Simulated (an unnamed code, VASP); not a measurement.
## One calculation of SiC, two programs

```
Si C
1.0
     3.07756    0.00000    0.00000
    -1.53878    2.66524    0.00000
     0.00000    0.00000    9.67370
Si C
4 4
Direct
  0.66667 0.33333 0.93784
  0.33333 0.66667 0.43784
  0.00000 0.00000 0.68789
  0.00000 0.00000 0.18789
  0.66667 0.33333 0.74980
  0.33333 0.66667 0.24980
  0.00000 0.00000 0.50046
  0.00000 0.00000 0.00046
```

Change from the starting cell: strain +0.000 along x and y, -0.040 along z, atoms carried along.

Alike in both runs: task single point; functional r2SCAN; k mesh 12 × 12 × 4; occupations gaussian, width 0.05 eV; no spin polarisation.

|  | VASP | unnamed code |
| --- | --- | --- |
| version | VASP 6.6.1 | unnamed code |
| potentials or method | VASP PAW PBE potentials, release 64 (Si, C) | scalar-relativistic, plane waves, PAW |
| plane-wave cutoff (eV) | 520 | 500 |
| valence electrons in the cell | 32 | 32 |

|  | VASP | unnamed code | unnamed code less VASP |
| --- | --- | --- | --- |
| gap on the k mesh at the Fermi level (eV) | 2.51 | 2.51 | -0.007 |
| least direct gap on the mesh (eV) | 3.73 | 3.72 | -0.011 |
| pressure (GPa) | 10.3 | 10.5 | +0.22 |
| traceless stress, the component that is largest in VASP (GPa) | 17.91 | 17.84 | -0.076 |
| rms of the force components (eV/Å) | 0.326 | 0.329 | +0.0028 |

VASP's potentials were made for PBE, not for r2SCAN. Atom by atom the forces differ by 0.003 eV/Å (rms over components). The functional is the same, so the differences come from potentials, cutoffs and numerics.

Time and hardware:

- unnamed code: 11 s of wall time on 2 threads of an Intel Xeon Platinum 8375C (Ice Lake), started by `dft run input.yaml --threads 2 --pin off --max-ram 5120MiB --backend cpu --events-out ev --progress --plain --runs-dir out`.

Each run was timed once on a shared host, so it is rough. A run may also have computed things that aren't shown. The unnamed code was a development build. These times show the scale of the cost.
